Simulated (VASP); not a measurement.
# Mg7Te (Im-3m) in VASP: single point with PBE

Aim: the single point of Mg7Te with PBE.

All numbers are computed with VASP 6.6.1; they aren't measurements. Logs are shortened: lines on timing, memory, paths and dates and some standing lists are left out, and cuts for length are marked.

### Step 1. The cell of the first run

It takes space group Im-3m (No. 229, cubic). Conventional cell: a = 7.249 Å, b = 7.249 Å, c = 7.249 Å, α = 90.00°, β = 90.00°, γ = 90.00°. Mg (site symmetry -3m) has 12 Mg at 3.14 to 3.62 Å and 2 Te at 3.14 Å within 4.1 Å. Mg (site symmetry 4/mmm) has 12 Mg at 3.14 to 3.62 Å and 2 Te at 3.62 Å within 4.1 Å. Within 4.1 Å of Te (site symmetry m-3m) lie 14 Mg at 3.14 to 3.62 Å.

### Step 2. Single point, PBE

Contents of INCAR:

```
ALGO = Normal
EDIFF = 1E-6
ENCUT = 600
GGA = PE
GGA_COMPAT = F
ISIF = 2
ISMEAR = 0
LASPH = T
LCHARG = T
LELF = T
LREAL = F
LVHAR = T
LWAVE = F
NBANDS = 20
NELM = 120
PREC = Accurate
SIGMA = 0.1
```

Contents of KPOINTS:

```
k-points
0
Gamma
  4 4 4
```

Contents of POSCAR:

```
Mg7Te
1.0
   -3.6244175341      3.6244175341      3.6244175341
    3.6244175341     -3.6244175341      3.6244175341
    3.6244175341      3.6244175341     -3.6244175341
Mg Te
7 1
Direct
    0.0000000000      0.5000000000      0.0000000000
    0.5000000000      0.5000000000      0.0000000000
    0.5000000000      0.0000000000      0.0000000000
    0.5000000000      0.0000000000      0.5000000000
    0.5000000000      0.5000000000      0.5000000000
    0.0000000000      0.5000000000      0.5000000000
    0.0000000000      0.0000000000      0.5000000000
    0.0000000000      0.0000000000      0.0000000000
```

Potentials or basis: VASP PAW PBE potentials, release 64 (Mg, Te).

Command:

```bash
$ cat potpaw_PBE.64/Mg/POTCAR potpaw_PBE.64/Te/POTCAR > POTCAR
$ mpirun -np 1 vasp_std > vasp.out
```

OUTCAR:

```text
EDIFF = 1E-6
   ENCUT = 600
   GGA = PE
   ISIF = 2
   ISMEAR = 0
   LASPH = T
   LREAL = F
   NELM = 120
   PREC = Accurate

 ion  position               nearest neighbor table
   1  0.000  0.500  0.000-   2 3.14   4 3.14   6 3.14   8 3.14   6 3.14   8 3.14   2 3.14   4 3.14
                             7 3.62   7 3.62   5 3.62   5 3.62   3 3.62   3 3.62
   2  0.500  0.500  0.000-   1 3.14   3 3.14   5 3.14   7 3.14   5 3.14   3 3.14   1 3.14   7 3.14
                             4 3.62   4 3.62   8 3.62   6 3.62   8 3.62   6 3.62
   3  0.500  0.000  0.000-   2 3.14   4 3.14   6 3.14   8 3.14   4 3.14   2 3.14   8 3.14   6 3.14
                             7 3.62   5 3.62   5 3.62   7 3.62   1 3.62   1 3.62
   4  0.500  0.000  0.500-   1 3.14   3 3.14   5 3.14   7 3.14   3 3.14   5 3.14   7 3.14   1 3.14
                             2 3.62   2 3.62   8 3.62   8 3.62   6 3.62   6 3.62
   5  0.500  0.500  0.500-   2 3.14   4 3.14   6 3.14   8 3.14   2 3.14   4 3.14   6 3.14   8 3.14
                             7 3.62   3 3.62   1 3.62   1 3.62   7 3.62   3 3.62
   6  0.000  0.500  0.500-   1 3.14   3 3.14   5 3.14   7 3.14   1 3.14   7 3.14   5 3.14   3 3.14
                             4 3.62   8 3.62   8 3.62   2 3.62   4 3.62   2 3.62
   7  0.000  0.000  0.500-   2 3.14   4 3.14   6 3.14   8 3.14   8 3.14   6 3.14   4 3.14   2 3.14
                             3 3.62   1 3.62   1 3.62   3 3.62   5 3.62   5 3.62
   8  0.000  0.000  0.000-   1 3.14   3 3.14   5 3.14   7 3.14   7 3.14   1 3.14   3 3.14   5 3.14
                             6 3.62   6 3.62   4 3.62   4 3.62   2 3.62   2 3.62

  LATTYP: Found a body centered cubic cell.
 ALAT       =     7.2488350682

  Lattice vectors:

 A1 = (  -3.6244175341,   3.6244175341,   3.6244175341)
 A2 = (   3.6244175341,  -3.6244175341,   3.6244175341)
 A3 = (   3.6244175341,   3.6244175341,  -3.6244175341)

Analysis of symmetry for initial positions (statically):
=====================================================================
 Subroutine PRICEL returns:
 Original cell was already a primitive cell.

 Routine SETGRP: Setting up the symmetry group for a
 body centered cubic supercell.

 Subroutine GETGRP returns: Found 48 space group operations
 (whereof 48 operations were pure point group operations)
 out of a pool of 48 trial point group operations.

The static configuration has the point symmetry O_h .

Analysis of symmetry for dynamics (positions and initial velocities):
=====================================================================
 Subroutine PRICEL returns:
 Original cell was already a primitive cell.

 Routine SETGRP: Setting up the symmetry group for a
 body centered cubic supercell.

 Subroutine GETGRP returns: Found 48 space group operations
[... 108 lines left out ...]
   PSTRESS=    0.0 pullay stress
   NELECT =      20.0000    total number of electrons
   NUPDOWN=      -1.0000    fix difference up-down
   EMIN   =  10.00;   EMAX   =-10.00  energy-range for DOS
   EFERMI =   0.00;   METHOD = LEGACY
   ISMEAR =     0;   SIGMA  =   0.10  broadening in eV -4-tet -1-fermi 0-gaus
   EFERMI_NEDOS =   21; number of points for ismear=-14 and -15
   IALGO  =     38    algorithm
   IMIX   =      4    mixing-type and parameters
     AMIX     =   0.40;   BMIX     =  1.00
     AMIX_MAG =   1.60;   BMIX_MAG =  1.00
  volume/ion in A,a.u.               =      23.81       160.65
  Fermi-wavevector in a.u.,A,eV,Ry     =   0.772372  1.459572  8.116675  0.596559
  Thomas-Fermi vector in A             =   1.873990
   LORBIT       =      0    0 simple, 1 ext, 2 COOP (PROOUT), +10 PAW based schemes
   GGA     = PE    functional components
   LHFCALC =     F    Hartree Fock is set to
   AEXX    =    0.0000 exact exchange contribution
   IVDW    =     0    specifies the selected vdW correction
   LEPSILON=     F    determine dielectric tensor
   LRPA    =     F    only Hartree local field effects (RPA)
 non-spin polarized calculation
 Gauss-broadening in eV      SIGMA  =   0.10
  energy-cutoff  :      600.00
  volume of cell :      190.45
 maximum number of plane-waves:      6434
   NGX = 25   NGY = 25   NGZ = 25

 number of electron      19.9999999 magnetization

 Free energy of the ion-electron system (eV)
  ---------------------------------------------------
  ext. energy  EPLUGINS =         0.00000000
  ---------------------------------------------------
  free energy    TOTEN  =       -13.92923871 eV

  energy without entropy =      -13.90671310  energy(sigma->0) =      -13.91797591

 E-fermi :   3.7833     XC(G=0):  -8.6887

 val. band max:        3.7153871304   @ k =   0.2500   0.0000   0.0000
 cond. band min:       3.8365613523   @ k =   0.2500   0.2500   0.2500
 fundamental gap:      0.1211742219
 Fermi energy:         3.7832504027

 k-point     1 :       0.0000    0.0000    0.0000
  band No.  band energies     occupation
      1      -8.2782      2.00000
      2      -2.0439      2.00000
      3      -0.5323      2.00000
      4      -0.5323      2.00000
      5      -0.5323      2.00000
      6       2.0551      2.00000
[... 173 lines left out ...]
     19       9.3157      0.00000
     20       9.3163      0.00000

------------------------ aborting loop because EDIFF is reached ----------------------------------------

  FORCE on cell =-STRESS in cart. coord.  units (eV):
  Direction    XX          YY          ZZ          XY          YZ          ZX
  --------------------------------------------------------------------------------------
  -------------------------------------------------------------------------------------
  Total        0.2856602      0.2856602      0.2856602      0.0000000     -0.0000000      0.0000000
  in kB        2.4031766      2.4031766      2.4031766      0.0000000     -0.0000000      0.0000000
  external PRESSURE =       2.4031766 kB  Pullay stress =       0.0000000 kB

 VOLUME and BASIS-vectors are now :
 -----------------------------------------------------------------------------
  energy-cutoff  :      600.00
  volume of cell :      190.45
      direct lattice vectors                 reciprocal lattice vectors
    -3.624417534  3.624417534  3.624417534     0.000000000  0.137953201  0.137953201
     3.624417534 -3.624417534  3.624417534     0.137953201  0.000000000  0.137953201
     3.624417534  3.624417534 -3.624417534     0.137953201  0.137953201  0.000000000

 POSITION                                       TOTAL-FORCE (eV/Angst)
 -----------------------------------------------------------------------------------
      1.81221     -1.81221      1.81221         0.000000      0.000000      0.000000
      0.00000      0.00000      3.62442        -0.000000      0.000000      0.000000
     -1.81221      1.81221      1.81221        -0.000000     -0.000000     -0.000000
      0.00000      3.62442      0.00000         0.000000     -0.000000      0.000000
      1.81221      1.81221      1.81221         0.000000     -0.000000     -0.000000
      3.62442      0.00000      0.00000        -0.000000      0.000000      0.000000
      1.81221      1.81221     -1.81221        -0.000000      0.000000     -0.000000
      0.00000      0.00000      0.00000        -0.000000      0.000000     -0.000000
 -----------------------------------------------------------------------------------
    total drift:                               -0.000000      0.000000     -0.000000

  FREE ENERGIE OF THE ION-ELECTRON SYSTEM (eV)
  ---------------------------------------------------
  free  energy   TOTEN  =       -13.9292387088 eV

  energy  without entropy=      -13.9067131046  energy(sigma->0) =      -13.91797591
```

OSZICAR:

```text
N       E                     dE             d eps       ncg     rms          rms(c)
DAV:   1     0.289969679051E+02    0.28997E+02   -0.64432E+03   320   0.816E+02
DAV:   2    -0.111205895319E+02   -0.40118E+02   -0.38024E+02   404   0.962E+01
DAV:   3    -0.140192363925E+02   -0.28986E+01   -0.28403E+01   404   0.207E+01
DAV:   4    -0.140645262915E+02   -0.45290E-01   -0.45256E-01   384   0.306E+00
DAV:   5    -0.140651507185E+02   -0.62443E-03   -0.62442E-03   376   0.447E-01    0.725E+00
DAV:   6    -0.139807187160E+02    0.84432E-01   -0.44756E-02   392   0.918E-01    0.449E+00
DAV:   7    -0.139317015093E+02    0.49017E-01   -0.80032E-02   368   0.109E+00    0.322E-01
DAV:   8    -0.139294653066E+02    0.22362E-02   -0.51800E-03   372   0.335E-01    0.346E-01
DAV:   9    -0.139293874677E+02    0.77839E-04   -0.15302E-03   356   0.152E-01    0.103E-01
DAV:  10    -0.139292416776E+02    0.14579E-03   -0.85059E-05   392   0.452E-02    0.376E-02
DAV:  11    -0.139292384297E+02    0.32479E-05   -0.58528E-06   388   0.120E-02    0.332E-02
DAV:  12    -0.139292387088E+02   -0.27914E-06   -0.19559E-06   332   0.541E-03
   1 F= -.13929239E+02 E0= -.13917976E+02  d E =-.225256E-01
```

Run time: 52 s. Hardware: 1 thread of Intel Xeon (Emerald Rapids), shared host; peak memory 0.36 GiB.

Results:

```yaml
Free_energy: -13.9292 eV
Pressure: 0.2 GPa
Band_gap_on_the_k_mesh: zero (bands 10 and 11 overlap by 1.71 eV)
```

Caveat: spin-orbit coupling is left out, which moves the levels of the heavy elements.

The gap in the log of VASP goes by the Fermi energy; the results here count the filled bands.